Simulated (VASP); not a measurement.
Here is a VASP 6.6.1 calculation.

The input INCAR:

```
  ALGO = Normal
  DIPOL = 0.5 0.5 0.321
  EDIFF = 1E-6
  ENCUT = 520
  GGA = PE
  IDIPOL = 3
  ISIF = 2
  ISMEAR = 0
  LASPH = T
  LCHARG = F
  LDIPOL = T
  LREAL = Auto
  LWAVE = F
  NBANDS = 42
  NELM = 80
  PREC = Accurate
  SIGMA = 0.1
```

The input KPOINTS:

```
k-points
0
Gamma
  6 4 1
```

File POSCAR:

```
Be24H
1.0
    4.5254381414      0.0000000000      0.0000000000
    0.0000000000      7.1336190818      0.0000000000
    0.0000000000      0.0000000000     19.8685529777
Be H
24 1
Direct
    0.0000000000      0.3750000000      0.2013231665
    0.0000000000      0.8750000000      0.2013231665
    0.5000000000      0.3750000000      0.2013231665
    0.5000000000      0.8750000000      0.2013231665
    0.2500000000      0.1250000000      0.2341987732
    0.2500000000      0.6250000000      0.2341987732
    0.7500000000      0.1250000000      0.2341987732
    0.7500000000      0.6250000000      0.2341987732
    0.2500000000      0.3750000000      0.2999499865
    0.2500000000      0.8750000000      0.2999499865
    0.7500000000      0.3750000000      0.2999499865
    0.7500000000      0.8750000000      0.2999499865
    0.0000000000      0.1250000000      0.3268353583
    0.0000000000      0.6250000000      0.3268353583
    0.5000000000      0.1250000000      0.3268353583
    0.5000000000      0.6250000000      0.3268353583
    0.0000000000      0.3750000000      0.3993099146
    0.0000000000      0.8750000000      0.3993099146
    0.5000000000      0.3750000000      0.3993099146
    0.5000000000      0.8750000000      0.3993099146
    0.2500000000      0.1250000000      0.4211958962
    0.2500000000      0.6250000000      0.4211958962
    0.7500000000      0.1250000000      0.4211958962
    0.7500000000      0.6250000000      0.4211958962
    0.3333333333      0.1250000000      0.4883056259
```

Potentials or basis: VASP PAW PBE potentials, release 64 (Be, H).

Command:

```bash
$ cat potpaw_PBE.64/Be/POTCAR potpaw_PBE.64/H/POTCAR > POTCAR
$ mpirun -np 1 vasp_std > vasp.out
```

**Question.** Estimate the largest force.

**Answer.** 0.793 eV/Å.

**Question.** Estimate the band gap on the k mesh.

**Answer.** Zero (an odd number of electrons rules out a gap without spin polarisation).

Forces on the atoms (eV/Å):
```
Be  -0.004 -0.014  0.572
Be  -0.004  0.014  0.572
Be   0.000  0.093  0.589
Be   0.000 -0.093  0.589
Be  -0.048  0.000 -0.640
Be   0.004  0.000 -0.773
Be   0.030  0.000 -0.599
Be  -0.020  0.000 -0.792
Be  -0.033  0.114  0.107
Be  -0.033 -0.114  0.107
Be   0.050  0.089  0.032
Be   0.050 -0.089  0.032
Be   0.100  0.000  0.271
Be  -0.034  0.000  0.030
Be  -0.031  0.000  0.306
Be   0.010  0.000 -0.064
Be  -0.155  0.240 -0.165
Be  -0.155 -0.240 -0.165
Be   0.081  0.300 -0.142
Be   0.081 -0.300 -0.142
Be   0.031  0.000  0.008
Be   0.015  0.000 -0.064
Be  -0.310  0.000  0.225
Be   0.007  0.000  0.097
H    0.367  0.000  0.006
```

The PBE single point behind this (25 atoms in its input) took 20 min on one MPI rank of Intel Xeon Platinum 8259CL (Skylake/Cascade Lake). The host was shared with other jobs.
